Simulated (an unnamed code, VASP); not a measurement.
SiO2: VASP beside the unnamed code

Contents of INCAR:

```
PREC = Accurate
ENCUT = 520
EDIFF = 1E-8
ISMEAR = -1
SIGMA = 0.02
LREAL = Auto
LASPH = T
NELM = 80
ALGO = Normal
ISIF = 2
LWAVE = F
LCHARG = F
GGA = RP
LEFG = T
NBANDS = 101
LUSENCCL = F
```

The input KPOINTS:

```
Automatic mesh
0
Gamma
  3 3 3
```

The input POSCAR:

```
SiO2
1.0
    5.1427302150     -5.9969844750      0.0000000000
    5.1427302150      5.9969844750      0.0000000000
    0.0000000000      0.0000000000     10.0661181600
Si O
10 20
Direct
    0.8210784900      0.3911644100      0.3489713500
    0.6088355900      0.1789215100      0.1510286500
    0.3911644100      0.8210784900      0.1510286500
    0.1789215100      0.6088355900      0.3489713500
    0.1789215100      0.6088355900      0.6510286500
    0.3911644100      0.8210784900      0.8489713500
    0.6088355900      0.1789215100      0.8489713500
    0.8210784900      0.3911644100      0.6510286500
    0.5000000000      0.5000000000      0.2500000000
    0.5000000000      0.5000000000      0.7500000000
    0.6704298200      0.5096419200      0.3406741600
    0.4903580800      0.3295701800      0.1593258400
    0.5096419200      0.6704298200      0.1593258400
    0.3295701800      0.4903580800      0.3406741600
    0.3295701800      0.4903580800      0.6593258400
    0.5096419200      0.6704298200      0.8406741600
    0.4903580800      0.3295701800      0.8406741600
    0.6704298200      0.5096419200      0.6593258400
    0.8378006300      0.3265787100      0.5000000000
    0.6734212900      0.1621993700      0.0000000000
    0.3265787100      0.8378006300      0.0000000000
    0.1621993700      0.6734212900      0.5000000000
    0.7705709500      0.2294290500      0.2500000000
    0.2294290500      0.7705709500      0.2500000000
    0.2294290500      0.7705709500      0.7500000000
    0.7705709500      0.2294290500      0.7500000000
    0.0000000000      0.5000000000      0.3020924800
    0.5000000000      0.0000000000      0.1979075200
    0.0000000000      0.5000000000      0.6979075200
    0.5000000000      0.0000000000      0.8020924800
```

Input for the unnamed code:

```yaml
crystal:
  lattice:
    - [5.142730215, -5.996984475, 0.0]
    - [5.142730215, 5.996984475, 0.0]
    - [0.0, 0.0, 10.06611816]
  atoms:
    - { symbol: Si, position: [0.82107849, 0.39116441, 0.34897135] }
    - { symbol: Si, position: [0.60883559, 0.17892151, 0.15102865] }
    - { symbol: Si, position: [0.39116441, 0.82107849, 0.15102865] }
    - { symbol: Si, position: [0.17892151, 0.60883559, 0.34897135] }
    - { symbol: Si, position: [0.17892151, 0.60883559, 0.65102865] }
    - { symbol: Si, position: [0.39116441, 0.82107849, 0.84897135] }
    - { symbol: Si, position: [0.60883559, 0.17892151, 0.84897135] }
    - { symbol: Si, position: [0.82107849, 0.39116441, 0.65102865] }
    - { symbol: Si, position: [0.5, 0.5, 0.25] }
    - { symbol: Si, position: [0.5, 0.5, 0.75] }
    - { symbol: O, position: [0.67042982, 0.50964192, 0.34067416] }
    - { symbol: O, position: [0.49035808, 0.32957018, 0.15932584] }
    - { symbol: O, position: [0.50964192, 0.67042982, 0.15932584] }
    - { symbol: O, position: [0.32957018, 0.49035808, 0.34067416] }
    - { symbol: O, position: [0.32957018, 0.49035808, 0.65932584] }
    - { symbol: O, position: [0.50964192, 0.67042982, 0.84067416] }
    - { symbol: O, position: [0.49035808, 0.32957018, 0.84067416] }
    - { symbol: O, position: [0.67042982, 0.50964192, 0.65932584] }
    - { symbol: O, position: [0.83780063, 0.32657871, 0.5] }
    - { symbol: O, position: [0.67342129, 0.16219937, 0.0] }
    - { symbol: O, position: [0.32657871, 0.83780063, 0.0] }
    - { symbol: O, position: [0.16219937, 0.67342129, 0.5] }
    - { symbol: O, position: [0.77057095, 0.22942905, 0.25] }
    - { symbol: O, position: [0.22942905, 0.77057095, 0.25] }
    - { symbol: O, position: [0.22942905, 0.77057095, 0.75] }
    - { symbol: O, position: [0.77057095, 0.22942905, 0.75] }
    - { symbol: O, position: [0.0, 0.5, 0.30209248] }
    - { symbol: O, position: [0.5, 0.0, 0.19790752] }
    - { symbol: O, position: [0.0, 0.5, 0.69790752] }
    - { symbol: O, position: [0.5, 0.0, 0.80209248] }
kpoints:
  mp_grid: { grid: [3, 3, 3] }
scf:
  occupations: { method: fermi_dirac, width: 0.02 }
hamiltonian:
  xc: rpbe
  pseudopotentials: { kind: paw }
output:
  forces: true
  stress: true
  populations: true
  efg: { quadrupole_moments_barn: { O: -0.02558 }, contact_densities: true }
```

Alike in both runs: task electric field gradients; functional RPBE; k mesh 3 × 3 × 3; occupations fermi-dirac, width 0.02 eV; no spin polarisation.

```csv
,VASP,unnamed code
version,VASP 6.6.1,unnamed code
potentials or method,"VASP PAW PBE potentials, release 64 (Si, O)","plane-wave PAW, scalar-relativistic"
plane-wave cutoff (eV),520,420
valence electrons in the cell,160,160
```

|  | VASP | unnamed code | unnamed code less VASP |
| --- | --- | --- | --- |
| gap on the k mesh at the Fermi level (eV) | 5.75 | 5.75 | -0.005 |
| pressure (GPa) | 4.7 | 4.8 | +0.17 |
| traceless stress, the component that is largest in VASP (GPa) | 0.17 | 0.17 | 0.000 |
| rms of the force components (eV/Å) | 0.276 | 0.296 | +0.0194 |
| size of Vzz on the site where it differs most (V/Å²) | 89.2 | 93.7 | +4.44 |

VASP's potentials were made for PBE, not for RPBE. Atom by atom the forces differ by 0.023 eV/Å (rms over components).

Cost of the runs:

- unnamed code: 84 s of wall time on 1 thread (processor not recorded), started by `dft run input.yaml --threads 1 --pin off --max-ram 2560MiB --backend cpu --events-out ev --progress --plain --runs-dir out`.

Each run was timed once on a shared host, so it is rough. A time includes anything else that the run computed. The unnamed code was a development build.
